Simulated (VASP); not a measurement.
# MoS2 (P-3m1) in VASP: notebook

The runs below take MoS2 through single point, with r2SCAN.

All numbers are computed with VASP 6.6.1; they aren't measurements. Logs are shortened: lines on timing, memory, paths and dates and some standing lists are left out, and cuts for length are marked.

**1. The cell of the first run**

The structure is trigonal, space group P-3m1 (No. 164). Conventional cell: a = 3.227 Å, b = 3.227 Å, c = 6.312 Å, α = 90.00°, β = 90.00°, γ = 120.00°. Within 3.3 Å of Mo (site symmetry -3m) lie 6 S at 2.42 Å and 6 Mo at 3.23 Å. S (site symmetry 3m) has 3 Mo at 2.42 Å and 6 S at 3.23 Å within 3.3 Å.

**2. Single point, r2SCAN**

The input, POSCAR:

```
MoS2
1.0
    3.2274645616      0.0000000000      0.0000000000
   -1.6137322808      2.7950663001      0.0000000000
    0.0000000000      0.0000000000      6.3124734200
Mo S
1 2
Direct
    0.0000000000      0.0000000000      0.5000000000
    0.6666666667      0.3333333333      0.7446806800
    0.3333333333      0.6666666667      0.2553193200
```

The input, INCAR.step1:

```
PREC = Accurate
ENCUT = 520
ISMEAR = -1
SIGMA = 0.05
LREAL = F
LASPH = T
NELM = 100
NBANDS = 20
GGA = PE
ALGO = Normal
EDIFF = 1E-4
LWAVE = T
LCHARG = F
```

The input, INCAR.step2:

```
PREC = Accurate
ENCUT = 520
EDIFF = 1E-6
ISMEAR = -1
SIGMA = 0.05
LREAL = F
LASPH = T
NELM = 100
ALGO = Normal
ISIF = 2
LWAVE = F
LCHARG = F
METAGGA = R2SCAN
LMIXTAU = T
NBANDS = 20
ISTART = 1
```

The input, KPOINTS:

```
regular mesh
0
Gamma
  9 9 4
```

Potentials or basis: VASP PAW PBE potentials, release 64 (Mo_sv, S).

The run is started by

```console
$ cat potpaw_PBE.64/Mo_sv/POTCAR potpaw_PBE.64/S/POTCAR > POTCAR
$ cp INCAR.step1 INCAR
$ mpirun -np 1 vasp_std > vasp.out
$ cp INCAR.step2 INCAR
$ mpirun -np 1 vasp_std > vasp.out
```

OUTCAR:

```text
PREC = Accurate
   ENCUT = 520
   EDIFF = 1E-6
   ISMEAR = -1
   LREAL = F
   LASPH = T
   NELM = 100
   ISIF = 2
   METAGGA = R2SCAN
   ISTART = 1

 ion  position               nearest neighbor table
   1  0.000  0.000  0.500-   2 2.42   3 2.42   3 2.42   2 2.42   2 2.42   3 2.42
   2  0.667  0.333  0.745-   1 2.42   1 2.42   1 2.42
   3  0.333  0.667  0.255-   1 2.42   1 2.42   1 2.42

  LATTYP: Found a hexagonal cell.
 ALAT       =     3.2274645616
 C/A-ratio  =     1.9558614199

  Lattice vectors:

 A1 = (   3.2274645616,   0.0000000000,   0.0000000000)
 A2 = (  -1.6137322808,   2.7950663001,   0.0000000000)
 A3 = (   0.0000000000,   0.0000000000,   6.3124734200)

Analysis of symmetry for initial positions (statically):
=====================================================================
 Subroutine PRICEL returns:
 Original cell was already a primitive cell.

 Routine SETGRP: Setting up the symmetry group for a
 hexagonal supercell.

 Subroutine GETGRP returns: Found 12 space group operations
 (whereof 12 operations were pure point group operations)
 out of a pool of 24 trial point group operations.

The static configuration has the point symmetry D_3d.

Analysis of symmetry for dynamics (positions and initial velocities):
=====================================================================
 Subroutine PRICEL returns:
 Original cell was already a primitive cell.

 Routine SETGRP: Setting up the symmetry group for a
 hexagonal supercell.

 Subroutine GETGRP returns: Found 12 space group operations
 (whereof 12 operations were pure point group operations)
 out of a pool of 24 trial point group operations.

The dynamic configuration has the point symmetry D_3d.

 Subroutine INISYM returns: Found 12 space group operations
 (whereof 12 operations are pure point group operations),
 and found     1 'primitive' translations

----------------------------------------------------------------------------------------

                                     Primitive cell

  volume of cell :      56.9447

  direct lattice vectors                    reciprocal lattice vectors
     3.227464562  0.000000000  0.000000000     0.309840737  0.178886633  0.000000000
    -1.613732281  2.795066300  0.000000000     0.000000000  0.357773266  0.000000000
     0.000000000  0.000000000  6.312473420     0.000000000  0.000000000  0.158416509

  length of vectors
     3.227464562  3.227464562  6.312473420     0.357773266  0.357773266  0.158416509

  position of ions in fractional coordinates (direct lattice)
     0.000000000  0.000000000  0.500000000
     0.666666667  0.333333333  0.744680680
     0.333333333  0.666666667  0.255319320

  ion indices of the primitive-cell ions
   primitive index   ion index
                 1           1
                 2           2
                 3           3

----------------------------------------------------------------------------------------

 KPOINTS: regular mesh

Automatic generation of k-mesh.
 Grid dimensions read from file:
 generate k-points for:    9    9    4

 Generating k-lattice:

  Cartesian coordinates                     Fractional coordinates (reciprocal lattice)
     0.034426749  0.019876293  0.000000000     0.111111111  0.000000000  0.000000000
     0.000000000  0.039752585  0.000000000     0.000000000  0.111111111  0.000000000
     0.000000000  0.000000000  0.039604127     0.000000000  0.000000000  0.250000000

  Length of vectors
     0.039752585  0.039752585  0.039604127

  Shift w.r.t. Gamma in fractional coordinates (k-lattice)
     0.000000000  0.000000000  0.000000000

 Subroutine IBZKPT returns following result:
 ===========================================

 Found     43 irreducible k-points:

 Following reciprocal coordinates:
            Coordinates               Weight
  0.000000  0.000000  0.000000      1.000000
  0.111111  0.000000  0.000000      6.000000
  0.222222  0.000000  0.000000      6.000000
  0.333333  0.000000  0.000000      6.000000
  0.444444  0.000000  0.000000      6.000000
  0.111111  0.111111  0.000000      6.000000
[... 16 lines left out ...]
  0.222222  0.111111  0.250000     12.000000
 -0.111111  0.333333  0.250000     12.000000
 [... further k-points ...]
   k-points           NKPTS =     43   k-points in BZ     NKDIM =     43   number of bands    NBANDS=     20
   number of dos      NEDOS =    301   number of ions     NIONS =      3
   total plane-waves  NPLWV =  27648
   dimension x,y,z NGX =    24 NGY =   24 NGZ =   48
   dimension x,y,z NGXF=    48 NGYF=   48 NGZF=   96
   ions per type =               1   2
   NGX,Y,Z   is equivalent  to a cutoff of  12.36, 12.36, 12.64 a.u.
   NGXF,Y,Z  is equivalent  to a cutoff of  24.72, 24.72, 25.28 a.u.
 SYSTEM =  unknown system
   PREC   = accura    normal or accurate (medium, high low for compatibility)
   ISTART =      1    job   : 0-new  1-cont  2-samecut
   ICHARG =      0    charge: 1-file 2-atom 10-const
[... 82 lines left out ...]
     20      16.4704      0.00000

 k-point     3 :       0.2222    0.0000    0.0000
  band No.  band energies     occupation
      1     -56.9451      2.00000
      2     -30.3754      2.00000
      3     -30.2640      2.00000
      4     -30.2311      2.00000
      5      -8.0201      2.00000
      6      -7.0874      2.00000
[... 12 lines left out ...]
     19      15.1484      0.00000
     20      15.9596      0.00000

 k-point     4 :       0.3333    0.0000    0.0000
  band No.  band energies     occupation
      1     -56.9335      2.00000
      2     -30.4909      2.00000
      3     -30.2910      2.00000
      4     -30.2068      2.00000
      5      -7.3940      2.00000
      6      -6.8869      2.00000
[... 12 lines left out ...]
     19      14.3932      0.00000
     20      15.1609      0.00000

 k-point     5 :       0.4444    0.0000    0.0000
  band No.  band energies     occupation
      1     -56.9259      2.00000
      2     -30.5651      2.00000
      3     -30.3085      2.00000
      4     -30.1908      2.00000
      5      -7.1319      2.00000
      6      -6.4899      2.00000
[... 12 lines left out ...]
     19      14.0885      0.00000
     20      15.3847      0.00000

 k-point     6 :       0.1111    0.1111    0.0000
  band No.  band energies     occupation
      1     -56.9482      2.00000
      2     -30.3405      2.00000
      3     -30.2609      2.00000
      4     -30.2374      2.00000
      5      -8.1827      2.00000
      6      -7.1218      2.00000
[... 12 lines left out ...]
     19      15.5300      0.00000
     20      16.2749      0.00000

 k-point     7 :       0.2222    0.1111    0.0000
  band No.  band energies     occupation
      1     -56.9373      2.00000
      2     -30.4412      2.00000
      3     -30.2948      2.00000
      4     -30.2146      2.00000
      5      -7.5765      2.00000
      6      -6.9949      2.00000
[... 12 lines left out ...]
     19      15.1873      0.00000
     20      15.5473      0.00000
[... 277 lines left out ...]
 k-point    20 :       0.4444    0.0000    0.2500
  band No.  band energies     occupation
      1     -56.9259      2.00000
      2     -30.5651      2.00000
      3     -30.3085      2.00000
      4     -30.1908      2.00000
      5      -7.1849      2.00000
      6      -6.4148      2.00000
[... 12 lines left out ...]
     19      13.5213      0.00000
     20      15.3225      0.00000

 k-point    21 :       0.0000    0.4444    0.2500
  band No.  band energies     occupation
      1     -56.9259      2.00000
      2     -30.5651      2.00000
      3     -30.3085      2.00000
      4     -30.1908      2.00000
      5      -7.1371      2.00000
      6      -6.4835      2.00000
[... 12 lines left out ...]
     19      13.7211      0.00000
     20      14.6739      0.00000

 k-point    22 :       0.1111    0.1111    0.2500
  band No.  band energies     occupation
      1     -56.9482      2.00000
      2     -30.3405      2.00000
      3     -30.2609      2.00000
      4     -30.2374      2.00000
      5      -8.1043      2.00000
      6      -7.2323      2.00000
[... 12 lines left out ...]
     19      15.6332      0.00000
     20      16.2726      0.00000

 k-point    23 :       0.2222    0.1111    0.2500
  band No.  band energies     occupation
      1     -56.9373      2.00000
      2     -30.4412      2.00000
      3     -30.2948      2.00000
      4     -30.2147      2.00000
      5      -7.5431      2.00000
      6      -7.0310      2.00000
[... 12 lines left out ...]
     19      15.1008      0.00000
     20      16.2125      0.00000

 k-point    24 :      -0.1111    0.3333    0.2500
  band No.  band energies     occupation
      1     -56.9373      2.00000
      2     -30.4412      2.00000
      3     -30.2948      2.00000
      4     -30.2147      2.00000
      5      -7.4860      2.00000
      6      -7.1018      2.00000
[... 12 lines left out ...]
     19      15.5668      0.00000
     20      15.8005      0.00000

 [... further k-points ...]

------------------------ aborting loop because EDIFF is reached ----------------------------------------

  FORCE on cell =-STRESS in cart. coord.  units (eV):
  Direction    XX          YY          ZZ          XY          YZ          ZX
  --------------------------------------------------------------------------------------
  -------------------------------------------------------------------------------------
  Total       -0.0684892     -0.0684892      0.1450088     -0.0000000      0.0000000     -0.0000000
  in kB       -1.9269915     -1.9269915      4.0799217     -0.0000000      0.0000000     -0.0000000
  external PRESSURE =       0.0753129 kB  Pullay stress =       0.0000000 kB

 VOLUME and BASIS-vectors are now :
 -----------------------------------------------------------------------------
  energy-cutoff  :      520.00
  volume of cell :       56.94
      direct lattice vectors                 reciprocal lattice vectors
     3.227464562  0.000000000  0.000000000     0.309840737  0.178886633  0.000000000
    -1.613732281  2.795066300  0.000000000     0.000000000  0.357773266  0.000000000
     0.000000000  0.000000000  6.312473420     0.000000000  0.000000000  0.158416509

 POSITION                                       TOTAL-FORCE (eV/Angst)
 -----------------------------------------------------------------------------------
      0.00000      0.00000      3.15624        -0.000000      0.000000      0.000000
      1.61373      0.93169      4.70078        -0.000000      0.000000      0.086859
     -0.00000      1.86338      1.61170         0.000000      0.000000     -0.086859
 -----------------------------------------------------------------------------------
    total drift:                                0.000000     -0.000000      0.000000

  FREE ENERGIE OF THE ION-ELECTRON SYSTEM (eV)
  ---------------------------------------------------
  free  energy   TOTEN  =       -44.1613983993 eV

  energy  without entropy=      -44.1523990990  energy(sigma->0) =      -44.15689875
```

Wall time 88 s (1 thread of Intel Xeon 6975P-C (Granite Rapids), shared host); peak memory 0.2 GiB.

What came out:

```yaml
Free_energy: -44.1614 eV
Pressure: 0.0 GPa
Largest_force: 0.087 eV/Å
Band_gap_on_the_k_mesh: zero (bands 13 and 14 overlap by 1.20 eV)
```

Forces in eV/Å, atoms in the order of the input:
```
Mo   0.000  0.000  0.000
S    0.000  0.000  0.087
S    0.000  0.000 -0.087
```

Levels at points of the mesh, in eV from the Fermi level:
```csv
k point,band 10,band 11,band 12,band 13,band 14,band 15,band 16,band 17
"(0.00, 0.00, 0.00)",-2.03,-1.07,-0.99,-0.99,-0.43,-0.43,3.34,3.34
"(0.00, 0.00, 0.50)",-3.80,-1.00,-1.00,-0.50,-0.50,-0.08,3.50,3.50
```

Caveat: the PAW data sets were made with another functional, which shifts forces and pressure a little.

**3. Single point, r2SCAN**

This run uses another cell than the first one, of 19.36 Å³/atom.

The input, POSCAR:

```
MoS2
1.0
    3.2488391220      0.0000000000      0.0000000000
   -1.6244195610      2.8135772124      0.0000000000
    0.0000000000      0.0000000000      6.3542790981
Mo S
1 2
Direct
    0.0000000000      0.0000000000      0.5000000000
    0.6666666667      0.3333333333      0.7446806800
    0.3333333333      0.6666666667      0.2553193200
```

The input, INCAR.step1:

```
ALGO = Normal
EDIFF = 1E-4
ENCUT = 520
GGA = PE
ISMEAR = -1
LASPH = T
LCHARG = F
LREAL = F
LWAVE = T
NBANDS = 20
NELM = 100
PREC = Accurate
SIGMA = 0.05
```

The input, INCAR.step2:

```
ALGO = Normal
EDIFF = 1E-6
ENCUT = 520
ISIF = 2
ISMEAR = -1
ISTART = 1
LASPH = T
LCHARG = F
LMIXTAU = T
LREAL = F
LWAVE = F
METAGGA = R2SCAN
NBANDS = 20
NELM = 100
PREC = Accurate
SIGMA = 0.05
```

The input, KPOINTS:

```
k-points
0
Gamma
  9 9 4
```

Potentials or basis: VASP PAW PBE potentials, release 64 (Mo_sv, S).

The run is started by

```console
$ cat potpaw_PBE.64/Mo_sv/POTCAR potpaw_PBE.64/S/POTCAR > POTCAR
$ cp INCAR.step1 INCAR
$ mpirun -np 1 vasp_std > vasp.out
$ cp INCAR.step2 INCAR
$ mpirun -np 1 vasp_std > vasp.out
```

Run time: 86 s. Hardware: 1 thread of Intel Xeon 6975P-C (Granite Rapids), shared host; peak memory 0.2 GiB.

The run converged. Its results:

```yaml
Free_energy: -44.1524 eV
Pressure: -2.6 GPa
Largest_force: 0.225 eV/Å
Band_gap_on_the_k_mesh: zero (bands 13 and 14 overlap by 1.20 eV)
```

Forces in eV/Å, atoms in the order of the input:
```
Mo   0.000  0.000  0.000
S    0.000  0.000 -0.225
S    0.000  0.000  0.225
```

Stress tensor (GPa, compression positive):
```
-2.69  0.00  0.00
 0.00 -2.69  0.00
 0.00  0.00 -2.39
```

Levels at points of the mesh, in eV from the Fermi level:
```
           k point  band 9  band 10  band 11  band 12  band 13  band 14  band 15  band 16  band 17  band 18
(0.00, 0.00, 0.00)   -4.18    -2.00    -1.02    -0.96    -0.96    -0.44    -0.44     3.26     3.26     6.62
(0.00, 0.00, 0.50)   -4.17    -3.72    -0.97    -0.97    -0.51    -0.51    -0.09     3.41     3.41     6.56
```

Caveat: the PAW data sets were made with another functional, which shifts forces and pressure a little.

**4. Single point, r2SCAN**

This run uses another cell than the first one, of 19.74 Å³/atom.

The input, POSCAR:

```
MoS2
1.0
    3.2699360711      0.0000000000      0.0000000000
   -1.6349680355      2.8318477062      0.0000000000
    0.0000000000      0.0000000000      6.3955418068
Mo S
1 2
Direct
    0.0000000000      0.0000000000      0.5000000000
    0.6666666667      0.3333333333      0.7446806800
    0.3333333333      0.6666666667      0.2553193200
```

The input, INCAR.step1:

```
SYSTEM = MoS2
PREC = Accurate ; ENCUT = 520
ISMEAR = -1 ; SIGMA = 0.05
LREAL = .False. ; LASPH = .True.
NELM = 100 ; NBANDS = 20
GGA = PE ; ALGO = Normal
EDIFF = 1E-4 ; LWAVE = .True.
LCHARG = .False.
```

The input, INCAR.step2:

```
SYSTEM = MoS2
PREC = Accurate ; ENCUT = 520
EDIFF = 1E-6 ; ISMEAR = -1
SIGMA = 0.05 ; LREAL = .False.
LASPH = .True. ; NELM = 100
ALGO = Normal ; ISIF = 2
LWAVE = .False. ; LCHARG = .True.
METAGGA = R2SCAN ; LMIXTAU = .True.
LELF = .True. ; LVHAR = .True.
NBANDS = 20 ; ISTART = 1
```

The input, KPOINTS:

```
Automatic mesh
0
Gamma
  9 9 4
  0 0 0
```

The run is started by

```console
$ cat potpaw_PBE.64/Mo_sv/POTCAR potpaw_PBE.64/S/POTCAR > POTCAR
$ cp INCAR.step1 INCAR
$ mpirun -np 1 vasp_std > vasp.out
$ cp INCAR.step2 INCAR
$ mpirun -np 1 vasp_std > vasp.out
```

Wall time 83 s (1 thread of Intel Xeon 6975P-C (Granite Rapids), shared host); peak memory 0.2 GiB.

Results (log left out):

| Item | Value |
| --- | --- |
| Free energy | -44.1259 eV |
| Pressure | -4.9 GPa |
| Largest force | 0.514 eV/Å |
| Band gap on the k mesh | zero (bands 13 and 14 overlap by 1.19 eV) |

Forces in eV/Å, atoms in the order of the input:
```
Mo   0.000  0.000  0.000
S    0.000  0.000 -0.514
S    0.000  0.000  0.514
```

Levels at points of the mesh, in eV from the Fermi level:
```
           k point  band 11  band 12  band 13  band 14  band 15  band 16
(0.00, 0.00, 0.00)    -0.98    -0.93    -0.93    -0.45    -0.45     3.18
(0.00, 0.00, 0.50)    -0.93    -0.93    -0.52    -0.52    -0.10     3.32
```

Caveat: the cell stands under tension; the PAW data sets were made with another functional, which shifts forces and pressure a little.

**5. Single point, r2SCAN**

This run uses another cell than the first one, of 20.12 Å³/atom.

The input, POSCAR:

```
MoS2
1.0
    3.2907642509      0.0000000000      0.0000000000
   -1.6453821255      2.8498854391      0.0000000000
    0.0000000000      0.0000000000      6.4362788402
Mo S
1 2
Direct
    0.0000000000      0.0000000000      0.5000000000
    0.6666666667      0.3333333333      0.7446806800
    0.3333333333      0.6666666667      0.2553193200
```

The input, INCAR.step1:

```
PREC = Accurate ; ENCUT = 520
ISMEAR = -1 ; SIGMA = 0.05
LREAL = False ; LASPH = True
NELM = 80 ; NBANDS = 20
GGA = PE ; ALGO = Normal
EDIFF = 1E-4 ; LWAVE = True
LCHARG = False
```

The input, INCAR.step2:

```
PREC = Accurate ; ENCUT = 520
EDIFF = 1E-6 ; ISMEAR = -1
SIGMA = 0.05 ; LREAL = False
LASPH = True ; NELM = 80
ALGO = Normal ; ISIF = 2
LWAVE = False ; LCHARG = False
METAGGA = R2SCAN ; LMIXTAU = True
NBANDS = 20 ; ISTART = 1
```

The input, KPOINTS:

```
regular mesh
0
Gamma
  9 9 4
```

The run is started by

```console
$ cat potpaw_PBE.64/Mo_sv/POTCAR potpaw_PBE.64/S/POTCAR > POTCAR
$ cp INCAR.step1 INCAR
$ mpirun -np 1 vasp_std > vasp.out
$ cp INCAR.step2 INCAR
$ mpirun -np 1 vasp_std > vasp.out
```

It took 75 s on 1 thread of Intel Xeon 6975P-C (Granite Rapids), shared host; peak memory 0.2 GiB.

It converged, with:

```
Free energy            : -44.0836 eV
Pressure               : -7.0 GPa
Largest force          : 0.783 eV/Å
Band gap on the k mesh : zero (bands 13 and 14 overlap by 1.18 eV)
```

Forces on the atoms (eV/Å):
```
Mo   0.000  0.000  0.000
S    0.000  0.000 -0.783
S    0.000  0.000  0.783
```

Stress tensor (GPa, compression positive):
```
-6.92  0.00  0.00
 0.00 -6.92  0.00
 0.00  0.00 -7.19
```

Levels at points of the mesh, in eV from the Fermi level:
| k point | band 9 | band 10 | band 11 | band 12 | band 13 | band 14 | band 15 | band 16 | band 17 | band 18 |
| --- | --- | --- | --- | --- | --- | --- | --- | --- | --- | --- |
| (0.00, 0.00, 0.00) | -4.00 | -1.95 | -0.93 | -0.90 | -0.90 | -0.46 | -0.46 | 3.10 | 3.10 | 6.37 |
| (0.00, 0.00, 0.50) | -3.99 | -3.56 | -0.90 | -0.90 | -0.53 | -0.53 | -0.10 | 3.24 | 3.24 | 6.61 |

Caveat: the cell stands under tension; the PAW data sets were made with another functional, which shifts forces and pressure a little.

**6. Overview**

| cell | gap on the mesh (eV) | pressure (GPa) | largest force (eV/Å) |
| --- | --- | --- | --- |
| a = 3.227, b = 3.227, c = 6.312 Å, angles 90.0, 90.0, 120.0°, 3 atoms | none | 0.0 | 0.09 |
| a = 3.249, b = 3.249, c = 6.354 Å, angles 90.0, 90.0, 120.0°, 3 atoms | none | -2.6 | 0.22 |
| a = 3.270, b = 3.270, c = 6.396 Å, angles 90.0, 90.0, 120.0°, 3 atoms | none | -4.9 | 0.51 |
| a = 3.291, b = 3.291, c = 6.436 Å, angles 90.0, 90.0, 120.0°, 3 atoms | none | -7.0 | 0.78 |

Alike in all rows: task single point; level r2SCAN; potentials or basis VASP PAW PBE potentials, release 64 (Mo_sv, S); no spin polarisation; k mesh 9 × 9 × 4; cutoff (eV) 520; smearing fermi-dirac 0.05 eV.

Caveats: the PAW data sets were made with another functional, which shifts forces and pressure a little; the cell stands under tension (at least some runs).

Absolute energies hang on the potentials; compare differences alone.
